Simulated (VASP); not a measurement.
Wanted: the native input for a VASP 6.6.1 run.

```
Task                   : relaxation of cell and atoms
Functional             : r2SCAN
Potentials or basis    : VASP PAW PBE potentials, release 64 (Sc_sv, Si)
Cutoff                 : 600 eV
k mesh                 : 8 × 8 × 7
Occupations            : fermi-dirac, width 0.05 eV
Spin                   : no spin polarisation
Target pressure        : 2 GPa
Dipole correction      : no
Further INCAR settings : ALGO = Normal; EDIFF = 1e-06; IBRION = 2; EDIFFG = -0.01; NSW = 60; ISIF = 3
```

ScSi2:

```
Sc Si
1.0
     3.66000    0.00000    0.00000
    -1.83000    3.16965    0.00000
     0.00000    0.00000    3.87000
Sc Si
1 2
Cartesian
  0.0000 0.0000 0.0000
  1.8300 1.0566 1.9350
  0.0000 2.1131 1.9350
```

These files were run (other wordings do the same):

POSCAR

```
ScSi2
1.0
    3.6600000000      0.0000000000      0.0000000000
   -1.8300000000      3.1696529779      0.0000000000
    0.0000000000      0.0000000000      3.8700000000
Sc Si
1 2
Direct
    0.0000000000      0.0000000000      0.0000000000
    0.6666666667      0.3333333333      0.5000000000
    0.3333333333      0.6666666667      0.5000000000
```

INCAR.step1

```
  PREC = Accurate
  ENCUT = 600
  ISMEAR = -1
  SIGMA = 0.05
  LREAL = F
  LASPH = T
  NELM = 60
  GGA = PE
  ALGO = Normal
  EDIFF = 1E-4
  LWAVE = T
  LCHARG = F
```

INCAR.step2

```
  PREC = Accurate
  ENCUT = 600
  EDIFF = 1E-6
  ISMEAR = -1
  SIGMA = 0.05
  LREAL = F
  LASPH = T
  NELM = 60
  ALGO = Normal
  ISIF = 3
  LWAVE = F
  LCHARG = F
  METAGGA = R2SCAN
  LMIXTAU = T
  IBRION = 2
  NSW = 60
  EDIFFG = -0.01
  PSTRESS = 20.0
  ISTART = 1
```

KPOINTS

```
regular mesh
0
Gamma
  8 8 7
```

Potentials or basis: VASP PAW PBE potentials, release 64 (Sc_sv, Si).

The run is started by

```console
$ cat potpaw_PBE.64/Sc_sv/POTCAR potpaw_PBE.64/Si/POTCAR > POTCAR
$ cp INCAR.step1 INCAR
$ mpirun -np 1 vasp_std > vasp.out
$ cp INCAR.step2 INCAR
$ mpirun -np 1 vasp_std > vasp.out
```

It gave:

```
Relaxed volume                                             : 16.52 Å³/atom
Relaxed cell                                               : a = 3.984 Å, b = 3.984 Å, c = 3.605 Å, α = 90.00°, β = 90.00°, γ = 120.00°
Space group after relaxing (to 0.1 Å)                      : P6/mmm (No. 191)
Energy change on relaxing (the run minimises the enthalpy) : -252.3 meV/atom
Ionic steps                                                : 12
Pressure after relaxing                                    : 2.0 GPa
Band gap on the k mesh                                     : zero (an odd number of electrons rules out a gap without spin polarisation)
```

Caveat: the cell is relaxed towards a set pressure, so the run minimises the enthalpy, not the energy; the PAW data sets were made with another functional, which shifts forces and pressure a little; an odd number of electrons without spin polarisation forces a metal; a magnetic or distorted state may lie lower.

Wall time 8.2 min on 1 thread of Intel(R) Xeon(R) 6975P-C (Granite Rapids), on a shared host, peak memory 0.2 GiB.
